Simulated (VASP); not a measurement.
# CF4 in VASP: notebook, part 3 of 3

VASP 6.6.1. The steps go on from the part before.

**5. Single point, PBE+D3(BJ)**

INCAR reads:

```
ALGO     = Normal         # electronic algorithm
EDIFF    = 1E-7           # SCF threshold, eV
ENCUT    = 520            # plane-wave cutoff, eV
GGA      = PE             # functional
ISIF     = 2              # what is computed and relaxed
ISMEAR   = -1             # smearing method
IVDW     = 12             # dispersion correction
LASPH    = True           # aspherical terms in the spheres
LCHARG   = False          # write CHGCAR
LREAL    = Auto         
LWAVE    = False          # write WAVECAR
NBANDS   = 154            # bands
NELM     = 80             # most SCF steps
PREC     = Accurate       # precision mode
SIGMA    = 0.02           # smearing width, eV
```

KPOINTS reads:

```
k-points
0
Gamma
  1 1 1
```

POSCAR reads:

```
CF4
1.0
    8.9958830000      0.0000000000      0.0000000000
    0.0000000000      8.9958830000      0.0000000000
    0.0000000000      0.0000000000      8.9958830000
C F
8 32
Direct
    1.0662433026      0.3527502525      0.6879257989
    0.4273955097      0.5576106314      1.0580506661
    0.0607944768      0.3671901913      0.2115078642
    0.2223128069      0.8161066568      0.6085895070
    0.7644163447      0.6663159136      0.4398567656
    0.9398855010      0.8352153980      0.0410409962
    0.5211272757      0.1051258670      0.1713561637
    0.6007637049      0.1223448549      0.7278440593
    0.9598835378      0.3382769651      0.5907035474
    1.0821839279      0.2218014618      0.7606257218
    1.1944130443      0.3824304963      0.6177159040
    1.0281369822      0.4686477136      0.7767553224
    0.5515745369      0.6047544193      0.9967114957
    0.4453037017      0.4732387026      1.1796507358
    0.3454135631      0.6833570423      1.0970129336
    0.3527280201      0.4826430046      0.9489118522
    0.1398083990      0.4877119900      0.1890197994
   -0.0802478200      0.4141894687      0.2242136764
    0.0583155650      0.2929784658      0.0867952596
    0.1091388138      0.2848191778      0.3219028082
    0.2701680313      0.7666284677      0.7358699530
    0.0801588905      0.8577590438      0.6090786196
    0.3085189080      0.9304367342      0.5658699652
    0.2351075486      0.7171613948      0.4937258521
    0.7824579310      0.8075583019      0.4019727691
    0.9126619366      0.6039207046      0.4176132571
    0.7216523381      0.6481298167      0.5809324110
    0.6685836176      0.5970175468      0.3516942139
    0.9934322178      0.8365604577     -0.0967776037
    0.9651748472      0.9692211426      0.1050814022
    0.7926848315      0.8087810835      0.0412077391
    1.0089281953      0.7304230168      0.1245347455
    0.6265755124      0.1452108704      0.0780023484
    0.5056868792      0.1991911189      0.2885764521
    0.3932465551      0.0987340542      0.0934538611
    0.5428260906     -0.0374060001      0.2216680675
    0.7254874257      0.1944445031      0.7759994211
    0.6034093596     -0.0082926823      0.7996880351
    0.4874340851      0.2088955581      0.7623153836
    0.6018864407      0.0984894979      0.5794206083
```

Launch:

```
$ cat potpaw_PBE.64/C/POTCAR potpaw_PBE.64/F/POTCAR > POTCAR
$ mpirun -np 1 vasp_gam > vasp.out
```

Run time: 1.9 min. Hardware: 1 thread of Intel Xeon 6975P-C (Granite Rapids), shared host; peak memory 0.63 GiB.

The run converged. Its results:

| Property | Result |
| --- | --- |
| Free energy | -204.7266 eV |
| Pressure | 0.5 GPa |
| Largest force | 2.946 eV/Å |
| Band gap on the k mesh | 8.03 eV |
| Dispersion energy per atom | -0.029 eV |

Forces on the atoms (eV/Å):
```
C    0.503  0.033  0.407
C   -1.907  1.145 -0.457
C   -1.580  0.910 -1.179
C    0.143  0.387 -2.903
C    2.718 -1.055 -0.421
C    0.146  0.210  1.136
C   -1.424 -1.342  0.482
C    1.479  0.188  0.113
F   -1.333 -0.346 -1.263
F   -0.021  0.566  0.449
F    0.355  0.244  0.144
F    0.507 -0.522  0.393
F    1.178 -0.036  0.276
F    0.278  0.203 -0.636
F    0.599 -1.129 -0.206
F    0.028 -0.028  0.816
F    1.602  1.039  0.679
F   -1.090 -0.309  1.259
F    0.802 -2.079 -1.877
F    0.171 -0.253  0.780
F   -0.023 -0.800  1.005
F   -0.429  0.222  0.734
F    0.246  0.915  0.303
F    0.124 -0.697  0.767
F   -0.612  0.486  0.213
F   -2.431  0.751  0.965
F    0.302  0.244 -0.095
F   -0.001 -0.002 -0.213
F   -0.024 -0.177 -0.241
F   -0.074 -0.085 -0.155
F    0.104 -0.056 -0.220
F   -0.259  0.329 -0.546
F    0.941  0.422  0.238
F    0.417 -0.514 -0.717
F   -0.454  0.473  0.054
F    0.493  0.899  0.102
F    0.066  0.056 -0.736
F   -0.793 -0.297 -0.131
F   -0.978 -0.099  0.213
F    0.231  0.104  0.467
```

Stress tensor (GPa, compression positive):
```
 0.88  0.73 -0.15
 0.73  0.24  0.18
-0.15  0.18  0.34
```

Levels at points of the mesh, in eV from the valence-band top:
```tsv
k point	band 124	band 125	band 126	band 127	band 128	band 129	band 130	band 131	band 132	band 133
(0.00, 0.00, 0.00)	-0.57	-0.52	-0.47	-0.33	0.00	8.03	9.75	9.91	9.94	10.03
```

Caveat: the k points lie up to 0.70 Å⁻¹ apart.

**6. Single point, PBE+D3(BJ)**

INCAR reads:

```
PREC = Accurate
ENCUT = 520
EDIFF = 1E-7
ISMEAR = -1
SIGMA = 0.02
LREAL = Auto
LASPH = True
NELM = 60
ALGO = Normal
ISIF = 2
LWAVE = False
LCHARG = True
GGA = PE
IVDW = 12
LELF = True
LVHAR = True
NBANDS = 154
```

KPOINTS reads:

```
regular mesh
0
Gamma
  1 1 1
```

POSCAR reads:

```
CF4
1.0
    8.9958830000      0.0000000000      0.0000000000
    0.0000000000      8.9958830000      0.0000000000
    0.0000000000      0.0000000000      8.9958830000
C F
8 32
Direct
    1.1144542453      0.3592643435      0.7013096991
    0.4270397914      0.5811325025      1.0955011309
    0.0397070527      0.3597979209      0.2195004092
    0.2819511992      0.8266114622      0.6315222197
    0.7763884879      0.6947511434      0.4664689392
    0.9491008276      0.8130052381      0.0376616726
    0.4794860049      0.0926201463      0.1968344853
    0.5736290701      0.1366180507      0.7151938281
    1.0366519885      0.3956365373      0.5820106820
    1.0822172765      0.2270705388      0.7533890781
    1.2615993338      0.3671679589      0.6804334827
    1.0825841110      0.4613777213      0.8010442110
    0.5499293399      0.6293767938      1.0187215641
    0.4828875609      0.5128901743      1.2194911828
    0.3420120070      0.6954514637      1.1357639934
    0.3511495203      0.4863669303      1.0243908241
    0.1500686481      0.4692146396      0.2387981258
   -0.0888851044      0.4317975234      0.2509370120
    0.0421303834      0.2972915499      0.0831824958
    0.0586935157      0.2481913115      0.3121761366
    0.3287170364      0.7999881724      0.7673621367
    0.1429098177      0.8770678765      0.6566448230
    0.3698136136      0.9240782700      0.5643581625
    0.2784273651      0.7051114382      0.5497737132
    0.7467638252      0.8412292601      0.4565755246
    0.9313149137      0.6741750643      0.4563643169
    0.7245758977      0.6461622500      0.5963950398
    0.7153939196      0.6240410197      0.3588641604
    1.0071718363      0.7457522513     -0.0851055977
    0.9988680377      0.9523245245      0.0303472155
    0.7989321337      0.8009219328      0.0360053593
    0.9987235272      0.7437068712      0.1533034611
    0.5556764133      0.1371293957      0.0728555496
    0.4953265844      0.1985241471      0.2976917330
    0.3377989687      0.0731223383      0.1629078546
    0.5363008834     -0.0345713700      0.2460236533
    0.6609690233      0.2499254381      0.7599142852
    0.6324337477      0.0094709991      0.7509657473
    0.4377335721      0.1558046053      0.7739985058
    0.5632243105      0.1485234968      0.5695938909
```

Potentials or basis: VASP PAW PBE potentials, release 64 (C, F).

Launch:

```
$ cat potpaw_PBE.64/C/POTCAR potpaw_PBE.64/F/POTCAR > POTCAR
$ mpirun -np 1 vasp_gam > vasp.out
```

It took 1.8 min on 1 thread of Intel Xeon 6975P-C (Granite Rapids), shared host; peak memory 0.65 GiB.

Results (log left out):

| Item | Value |
| --- | --- |
| Free energy | -204.7290 eV |
| Pressure | 2.0 GPa |
| Largest force | 3.590 eV/Å |
| Band gap on the k mesh | 8.52 eV |
| Dispersion energy per atom | -0.029 eV |

Forces on the atoms (eV/Å):
```
C    0.720  1.033  0.485
C    2.729  1.114  2.049
C    0.380  1.319  0.125
C   -1.159  0.203  0.653
C    2.173  1.065  1.002
C   -0.093 -0.404 -2.192
C    0.886  0.370 -0.894
C   -0.307  1.872 -0.082
F   -0.191 -0.538 -1.254
F   -0.618 -1.448  0.049
F    0.550 -0.088 -0.959
F   -0.579  1.169  1.665
F   -0.931 -0.021 -0.115
F   -0.253  0.241  0.102
F   -0.036  0.631  0.022
F   -1.485 -1.962 -2.316
F   -0.962 -1.683 -0.441
F    0.211 -0.697 -0.677
F   -0.078  1.092 -0.013
F    0.335 -0.375  1.032
F    1.621 -0.731  1.355
F   -0.514  0.652 -1.220
F    0.060  0.737 -0.357
F   -0.120 -1.025 -0.535
F    0.200  0.175 -0.061
F   -1.514  0.321  0.517
F    0.205 -0.299  0.514
F   -1.055 -1.066 -1.718
F   -0.470 -0.303 -0.165
F   -0.517  0.810  0.556
F    0.376  0.634 -0.177
F    0.733 -0.592  1.959
F   -0.193 -0.286  0.185
F   -0.141  0.458  0.568
F   -0.877 -0.027 -0.200
F    0.280 -0.505  0.203
F    0.385  0.185  0.627
F    0.483 -1.451  0.705
F   -0.098 -0.417  0.434
F   -0.138 -0.165 -1.432
```

Stress tensor (GPa, compression positive):
```
 0.28 -0.07  1.45
-0.07  2.15  0.17
 1.45  0.17  3.45
```

Levels at points of the mesh, in eV from the valence-band top:
| k point | band 124 | band 125 | band 126 | band 127 | band 128 | band 129 | band 130 | band 131 | band 132 | band 133 |
| --- | --- | --- | --- | --- | --- | --- | --- | --- | --- | --- |
| (0.00, 0.00, 0.00) | -0.13 | -0.11 | -0.10 | -0.06 | 0.00 | 8.52 | 10.29 | 10.41 | 10.44 | 10.51 |

Caveat: the k points lie up to 0.70 Å⁻¹ apart; the atoms stand as in a frame of molecular dynamics.

**7. The runs side by side**

| cell | gap on the mesh (eV) | pressure (GPa) | largest force (eV/Å) |
| --- | --- | --- | --- |
| as given, atomic positions A | 8.82 | 0.8 | 0.49 |
| as given, atomic positions B | 8.52 | 0.9 | 3.95 |
| as given, atomic positions C | 8.41 | 0.5 | 3.43 |
| as given, atomic positions D | 8.03 | 0.5 | 2.95 |
| as given, atomic positions E | 8.52 | 2.0 | 3.59 |

Alike in all rows: task single point; level PBE+D3(BJ); potentials or basis VASP PAW PBE potentials, release 64 (C, F); no spin polarisation; k mesh 1 × 1 × 1; cutoff (eV) 520; smearing fermi-dirac 0.02 eV.

Caveats: all runs use coarse meshes; the atoms stand as in a frame of molecular dynamics (at least some runs).

Total energies depend on the potentials used, so only differences within one code and one set of settings carry meaning.
